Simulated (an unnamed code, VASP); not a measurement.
**Ga2O3: VASP beside the unnamed code**

```xyz
5
Lattice="2.7356 -1.5803 0.0000 2.7356 1.5803 0.0000 -0.0226 0.0000 7.8389" Properties=species:S:1:pos:R:3 pbc="T T T"
Ga    3.6415    0.0000    2.4330
Ga    1.8072    0.0000    5.4059
O    -0.0113    0.0000    3.9194
O     3.6373    0.0000    6.4565
O     1.8114    0.0000    1.3823
```

Change from the starting cell: volume scaled by 1.06.

Alike in both runs: task single point; functional PBE; k mesh 10 × 10 × 4; occupations fermi-dirac, width 0.05 eV; no spin polarisation.

|  | VASP | unnamed code |
| --- | --- | --- |
| version | VASP 6.6.1 | unnamed code |
| potentials or method | VASP PAW PBE potentials, release 64 (Ga_d, O), cutoff 520 eV | all-electron LAPW, scalar-relativistic |

The unnamed code gave:

* gap on the k mesh at the Fermi level (eV): 1.31
* least direct gap on the mesh (eV): 1.31
* pressure (GPa): -22.5
* traceless stress, the component that is largest in VASP (GPa): -2.56
* rms of the force components (eV/Å): 1.646

Question: Which values does VASP return?

Answer: gap on the k mesh at the Fermi level (eV): 1.28; least direct gap on the mesh (eV): 1.28; pressure (GPa): -22.0; traceless stress, the component that is largest in VASP (GPa): -2.71; rms of the force components (eV/Å): 1.630.

Atom by atom the forces differ by 0.018 eV/Å (rms over components). The unnamed code ran all-electron here, and VASP with PAW potentials.

How long it took:

|  | VASP | unnamed code |
| --- | --- | --- |
| wall time | not given | 96 s |
| run on | 1 core | 4 threads |
| processor | Intel Xeon 6975P-C (Granite Rapids) | Intel Xeon at 2.5 GHz (Skylake/Cascade Lake) |
| launch command | `mpirun -np 1 vasp_std > vasp.out` | `dft run input.yaml --threads 4 --pin off --max-ram 12288MiB --backend cpu --events-out ev --progress --plain --runs-dir out` |

Each time is that of a single run on a host shared with other jobs, which can slow it. A time includes anything else that the run computed. The unnamed code was a development build. These times show the scale of the cost.
